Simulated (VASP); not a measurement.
# MoSeS in VASP: single point with PBEsol+D3(BJ)

Aim: the single point of MoSeS with PBEsol+D3(BJ).

All numbers are computed with VASP 6.6.1; they aren't measurements. Logs are shortened: lines on timing, memory, paths and dates and some standing lists are left out, and cuts for length are marked.

## 1. The cell of the first run

The cell holds a slab with vacuum, 3 atoms: a = 3.176 Å, b = 3.176 Å, c = 24.520 Å, α = 90.00°, β = 90.00°, γ = 120.00°.

## 2. Single point, PBEsol+D3(BJ)

Contents of INCAR:

```
PREC     = Accurate       # precision mode
ENCUT    = 400            # plane-wave cutoff, eV
EDIFF    = 1E-6           # SCF threshold, eV
ISMEAR   = 0              # smearing method
SIGMA    = 0.04           # smearing width, eV
LREAL    = False          # projectors in reciprocal space
LASPH    = True           # aspherical terms in the spheres
NELM     = 120            # most SCF steps
ALGO     = Normal         # electronic algorithm
ISIF     = 2              # what is computed and relaxed
LWAVE    = False          # write WAVECAR
LCHARG   = True           # write CHGCAR
LDIPOL   = True         
IDIPOL   = 3            
DIPOL    = 0.5 0.5 0.617
GGA      = PS             # functional
IVDW     = 12             # dispersion correction
LELF     = True           # ELF
LVHAR    = True         
LVACPOTAV= True         
NBANDS   = 20             # bands
GGA_COMPAT= False        
NELMDL   = -8
```

Contents of KPOINTS:

```
Automatic mesh
0
Gamma
  12 12 1
```

Contents of POSCAR:

```
MoSeS
1.0
    3.1756121863      0.0000000000      0.0000000000
   -1.5878060932      2.7501608259      0.0000000000
    0.0000000000      0.0000000000     24.5200000000
S Mo Se
1 1 1
Direct
    0.0000000000      0.0000000000      0.5519758549
    0.3333333333      0.6666666667      0.6141423625
    0.0000000000      0.0000000000      0.6836590819
```

Potentials or basis: VASP PAW PBE potentials, release 64 (S, Mo_sv, Se).

Run with:

```sh
> cat potpaw_PBE.64/S/POTCAR potpaw_PBE.64/Mo_sv/POTCAR potpaw_PBE.64/Se/POTCAR > POTCAR
> mpirun -np 1 vasp_std > vasp.out
```

OUTCAR:

```text
PREC = Accurate
   ENCUT = 400
   EDIFF = 1E-6
   ISMEAR = 0
   LREAL = False
   LASPH = True
   NELM = 120
   ISIF = 2
   GGA = PS
   IVDW = 12
   NELMDL = -8
 IVDW          = 12

 ion  position               nearest neighbor table
   1  0.000  0.000  0.552-   2 2.38   2 2.38   2 2.38
   2  0.333  0.667  0.614-   1 2.38   1 2.38   1 2.38   3 2.50   3 2.50   3 2.50
   3  0.000  0.000  0.684-   2 2.50   2 2.50   2 2.50

  LATTYP: Found a hexagonal cell.
 ALAT       =     3.1756121863
 C/A-ratio  =     7.7213458576

  Lattice vectors:

 A1 = (   3.1756121863,   0.0000000000,   0.0000000000)
 A2 = (  -1.5878060932,   2.7501608259,   0.0000000000)
 A3 = (   0.0000000000,   0.0000000000,  24.5200000000)

Analysis of symmetry for initial positions (statically):
=====================================================================
 Subroutine PRICEL returns:
 Original cell was already a primitive cell.

 Routine SETGRP: Setting up the symmetry group for a
 hexagonal supercell.

 Subroutine GETGRP returns: Found  6 space group operations
 (whereof  6 operations were pure point group operations)
 out of a pool of 24 trial point group operations.

The static configuration has the point symmetry C_3v.

Analysis of symmetry for dynamics (positions and initial velocities):
=====================================================================
 Subroutine PRICEL returns:
 Original cell was already a primitive cell.

 Routine SETGRP: Setting up the symmetry group for a
 hexagonal supercell.

 Subroutine GETGRP returns: Found  6 space group operations
 (whereof  6 operations were pure point group operations)
 out of a pool of 24 trial point group operations.

The dynamic configuration has the point symmetry C_3v.

 Subroutine INISYM returns: Found  6 space group operations
 (whereof  6 operations are pure point group operations),
 and found     1 'primitive' translations

----------------------------------------------------------------------------------------

                                     Primitive cell

  volume of cell :     214.1441

  direct lattice vectors                    reciprocal lattice vectors
     3.175612186  0.000000000  0.000000000     0.314899913  0.181807549  0.000000000
    -1.587806093  2.750160826  0.000000000     0.000000000  0.363615099  0.000000000
     0.000000000  0.000000000 24.520000000     0.000000000  0.000000000  0.040783034

  length of vectors
[... 80 lines left out ...]
   EDIFFG = 0.1E-04   stopping-criterion for IOM
   NSW    =      0    number of steps for IOM
   IBRION =     -1    ionic relax: 0-MD 1-quasi-New 2-CG
   NFREE  =      0    steps in history (QN), initial steepest desc. (CG)
   ISIF   =      2    stress and relaxation
   ISYM   =      2    0-nonsym 1-usesym 2-fastsym
   POTIM  = 0.5000    time-step for ionic-motion
   TEBEG  =    0.0;   TEEND  =   0.0 temperature during run
   PSTRESS=    0.0 pullay stress
   NELECT =      26.0000    total number of electrons
   NUPDOWN=      -1.0000    fix difference up-down
   EMIN   =  10.00;   EMAX   =-10.00  energy-range for DOS
   EFERMI =   0.00;   METHOD = LEGACY
   ISMEAR =     0;   SIGMA  =   0.04  broadening in eV -4-tet -1-fermi 0-gaus
   EFERMI_NEDOS =   21; number of points for ismear=-14 and -15
   IALGO  =     38    algorithm
   IMIX   =      4    mixing-type and parameters
     AMIX     =   0.40;   BMIX     =  1.00
     AMIX_MAG =   1.60;   BMIX_MAG =  1.00
  volume/ion in A,a.u.               =      71.38       481.71
  Fermi-wavevector in a.u.,A,eV,Ry     =   0.810645  1.531897  8.941001  0.657145
  Thomas-Fermi vector in A             =   1.919858
   LORBIT       =      0    0 simple, 1 ext, 2 COOP (PROOUT), +10 PAW based schemes
   GGA     = PS    functional components
   LHFCALC =     F    Hartree Fock is set to
   AEXX    =    0.0000 exact exchange contribution
   IVDW    =    12    specifies the selected vdW correction
   LEPSILON=     F    determine dielectric tensor
   LRPA    =     F    only Hartree local field effects (RPA)
 non-spin polarized calculation
 Gauss-broadening in eV      SIGMA  =   0.04
  energy-cutoff  :      400.00
  volume of cell :      214.14
 maximum number of plane-waves:      3918
 NGX is ok and might be reduce to    24
   NGX = 11   NGY = 11   NGZ = 79

 dipolmoment           0.000000      0.000000      0.000018 electrons x Angstroem

 number of electron      25.9999997 magnetization

 dipolmoment           0.000000      0.000000     -0.034522 electrons x Angstroem

 Free energy of the ion-electron system (eV)
  ---------------------------------------------------
  ext. energy  EPLUGINS =         0.00000000
  ---------------------------------------------------
  free energy    TOTEN  =       -22.47162902 eV

  energy without entropy =      -22.47162902  energy(sigma->0) =      -22.47162902

 E-fermi :  -2.2760     XC(G=0):  -3.2671

 val. band max:       -2.4693116830   @ k =   0.3333   0.3333   0.0000
 cond. band min:      -0.7389039917   @ k =   0.1667   0.1667   0.0000
 fundamental gap:      1.7304076914
 Fermi energy:        -2.2759926731

 k-point     1 :       0.0000    0.0000    0.0000
  band No.  band energies     occupation
      1     -63.0975      2.00000
      2     -37.3376      2.00000
      3     -37.0626      2.00000
      4     -37.0626      2.00000
      5     -16.9389      2.00000
      6     -15.5562      2.00000
[... 426 lines left out ...]
     19       4.7232      0.00000
     20       7.0070      0.00000

------------------------ aborting loop because EDIFF is reached ----------------------------------------

 Edisp (eV)   -0.81166

 E8    (eV) :    -0.5435

  FORCE on cell =-STRESS in cart. coord.  units (eV):
  Direction    XX          YY          ZZ          XY          YZ          ZX
  --------------------------------------------------------------------------------------
  -------------------------------------------------------------------------------------
  Total       0.03166     0.03166     0.17026    -0.00000     0.00000     0.00000
  in kB       0.23688     0.23688     1.27386    -0.00000     0.00000     0.00000
  external pressure =        0.58 kB  Pullay stress =        0.00 kB

 VOLUME and BASIS-vectors are now :
 -----------------------------------------------------------------------------
  energy-cutoff  :      400.00
  volume of cell :      214.14
      direct lattice vectors                 reciprocal lattice vectors
     3.175612186  0.000000000  0.000000000     0.314899913  0.181807549  0.000000000
    -1.587806093  2.750160826  0.000000000     0.000000000  0.363615099  0.000000000
     0.000000000  0.000000000 24.520000000     0.000000000  0.000000000  0.040783034

 POSITION                                       TOTAL-FORCE (eV/Angst)
 -----------------------------------------------------------------------------------
      0.00000      0.00000     13.53445         0.000000     -0.000000     -0.124439
     -0.00000      1.83344     15.05877        -0.000000      0.000000      0.067533
      0.00000      0.00000     16.76332         0.000000      0.000000      0.056905
 -----------------------------------------------------------------------------------
    total drift:                                0.000000     -0.000000      0.000099

  FREE ENERGIE OF THE ION-ELECTRON SYSTEM (eV)
  ---------------------------------------------------
  free  energy   TOTEN  =       -23.2832871393 eV

  energy  without entropy=      -23.2832871393  energy(sigma->0) =      -23.28328714

 vacuum level on the upper side and lower side of the slab         2.818         3.534
```

stdout:

```text
POSCAR found type information on POSCAR S MoSe
 POSCAR found :  3 types and       3 ions
 scaLAPACK will be used
 -----------------------------------------------------------------------------
|                                                                             |
[... 23 lines left out ...]
|     field-free region was found. Please increase the size of  your cell     |
|     in the dimension of the dipole correction to obtain accurate            |
|     workfunction values.                                                    |
|                                                                             |
 -----------------------------------------------------------------------------
```

Wall time 64 s (1 thread of AMD EPYC 9R45 (Zen 5), shared host); peak memory 0.27 GiB.

Results:

```yaml
Free_energy: -23.2833 eV
Largest_force: 0.124 eV/Å
Band_gap_on_the_k_mesh: 1.73 eV (least direct gap 1.80 eV)
Dispersion_energy_per_atom: -0.271 eV
```

Forces on the atoms (eV/Å):
```
S    0.000  0.000 -0.124
Mo   0.000  0.000  0.068
Se   0.000  0.000  0.057
```

Levels at points of the mesh, in eV from the valence-band top:
```
           k point  band 10  band 11  band 12  band 13  band 14  band 15  band 16  band 17
(0.00, 0.00, 0.00)    -2.09    -1.11    -1.11    -0.15     3.04     3.04     3.41     3.41
(0.50, 0.00, 0.00)    -3.01    -1.99    -0.67    -0.60     2.34     2.71     3.84     4.43
```

Caveat: the PAW data sets were made with another functional, which shifts forces and pressure a little.
